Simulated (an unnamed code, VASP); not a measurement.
# Two plane-wave programs on TiAl

Contents of POSCAR:

```
TiAl
1.0
    2.8087302532      0.0000000000      0.0000000000
   -1.4043651265      2.4324317516      0.0000000000
    0.0000000000      0.0000000000      4.5825851222
Ti Al
1 1
Direct
    0.0000000000      0.0000000000      0.0000000000
    0.3333333333      0.6666666667      0.5000000000
```

INCAR.step1

```
PREC     = Accurate       # precision mode
ENCUT    = 520            # plane-wave cutoff, eV
EDIFF    = 1E-5           # SCF threshold, eV
ISMEAR   = -1             # smearing method
SIGMA    = 0.05           # smearing width, eV
LREAL    = False          # projectors in reciprocal space
LASPH    = True           # aspherical terms in the spheres
NELM     = 80             # most SCF steps
ALGO     = Normal         # electronic algorithm
ISIF     = 2              # what is computed and relaxed
LWAVE    = True           # write WAVECAR
LCHARG   = False          # write CHGCAR
NBANDS   = 14             # bands
GGA      = PE             # functional
```

The input INCAR.step2:

```
PREC     = Accurate       # precision mode
ENCUT    = 520            # plane-wave cutoff, eV
EDIFF    = 1E-7           # SCF threshold, eV
ISMEAR   = -1             # smearing method
SIGMA    = 0.05           # smearing width, eV
LREAL    = False          # projectors in reciprocal space
LASPH    = True           # aspherical terms in the spheres
NELM     = 80             # most SCF steps
ALGO     = Normal         # electronic algorithm
ISIF     = 2              # what is computed and relaxed
LWAVE    = False          # write WAVECAR
LCHARG   = False          # write CHGCAR
GGA      = PE             # functional
LHFCALC  = True           # exact exchange
AEXX     = 0.25           # exact-exchange fraction
PRECFOCK = Normal       
NBANDS   = 14             # bands
ISTART   = 1
```

File KPOINTS:

```
regular mesh
0
Gamma
  6 6 4
```

Contents of input.yaml:

```yaml
crystal:
  lattice:
    - [2.8087302532, 0.0, 0.0]
    - [-1.4043651265, 2.4324317516, 0.0]
    - [0.0, 0.0, 4.5825851222]
  atoms:
    - { symbol: Ti, position: [0.0, 0.0, 0.0] }
    - { symbol: Al, position: [0.3333333333, 0.6666666667, 0.5] }
hamiltonian:
  xc: pbe0
  pseudopotentials: { kind: paw }
kpoints:
  mp_grid: { grid: [6, 6, 4] }
scf:
  occupations: { method: fermi_dirac, width: 0.05 }
output:
  forces: true
  stress: true
  eigenvalues: true
```

Alike in both runs: task single point; functional PBE0; k mesh 6 × 6 × 4; occupations fermi-dirac, width 0.05 eV; no spin polarisation.

|  | VASP | unnamed code |
| --- | --- | --- |
| version | VASP 6.6.1 | unnamed code |
| potentials or method | VASP PAW PBE potentials, release 64 (Ti_sv, Al) | unnamed-code PAW |
| plane-wave cutoff (eV) | 520 | 420 |
| valence electrons in the cell | 15 | 15 |

```csv
,VASP,unnamed code,unnamed code less VASP
gap on the k mesh at the Fermi level (eV),none,none,-
pressure (GPa),5.8,6.2,+0.39
"traceless stress, the component that is largest in VASP (GPa)",-0.73,-0.76,-0.025
```

A gap of «none» marks a metal or a gap that the smearing closes.

The k mesh is coarse, so the values compare programs but aren't converged.

How long it took:

|  | VASP | unnamed code |
| --- | --- | --- |
| wall time | not given | 11 s |
| run on | 1 core | 2 threads |
| processor | Intel Xeon Platinum 8124M (Skylake/Cascade Lake) | AMD EPYC 7R13 (Zen 3) |
| GPUs | none | 1 NVIDIA H100 GPU |
| launch command | `mpirun -np 1 vasp_std > vasp.out` | not recorded |

Each time is that of a single run on a host shared with other jobs, which can slow it. A time includes anything else that the run computed. The unnamed code was a development build.
